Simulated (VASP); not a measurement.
Set up this calculation in VASP 6.6.1, as the native input.

```yaml
Task: single point
Functional: PBE
Potentials_or_basis: VASP PAW PBE potentials, release 64 (Bi_d)
Cutoff: 500 eV
k_mesh: 14 × 14 × 14
Occupations: gaussian, width 0.05 eV
Spin: no spin polarisation
Dipole_correction: no
Further_INCAR_settings: ALGO = Normal; EDIFF = 1e-06; NBANDS = 14
```

The structure of Bi lies in POSCAR:

```
Bi
1.0
   -2.0681922341      2.0681922341      2.0681922341
    2.0681922341     -2.0681922341      2.0681922341
    2.0681922341      2.0681922341     -2.0681922341
Bi
1
Direct
    0.0000000000      0.0000000000      0.0000000000
```

This isn't the form of Bi at room conditions, which is rhombohedral.

These files were run (other wordings do the same):

INCAR

```
SYSTEM = Bi
PREC = Accurate ; ENCUT = 500
EDIFF = 1E-6 ; ISMEAR = 0
SIGMA = 0.05 ; LREAL = .False.
LASPH = .True. ; NELM = 120
ALGO = Normal ; ISIF = 2
LWAVE = .False. ; LCHARG = .False.
GGA = PE ; NBANDS = 14
GGA_COMPAT = .False.
```

KPOINTS

```
Automatic mesh
0
Gamma
  14 14 14
  0 0 0
```

Potentials or basis: VASP PAW PBE potentials, release 64 (Bi_d).

Command:

```console
$ cat potpaw_PBE.64/Bi_d/POTCAR > POTCAR
$ mpirun -np 1 vasp_std > vasp.out
```

Results of the run:

```yaml
Pressure: -4.6 GPa
Band_gap_on_the_k_mesh: zero (an odd number of electrons rules out a gap without spin polarisation)
```

Caveat: the cell stands under tension; spin-orbit coupling is left out, which moves the levels of the heavy elements.

Wall time 28 s on 1 thread of Intel Xeon 8481C, with other jobs on the host, peak memory 0.18 GiB.
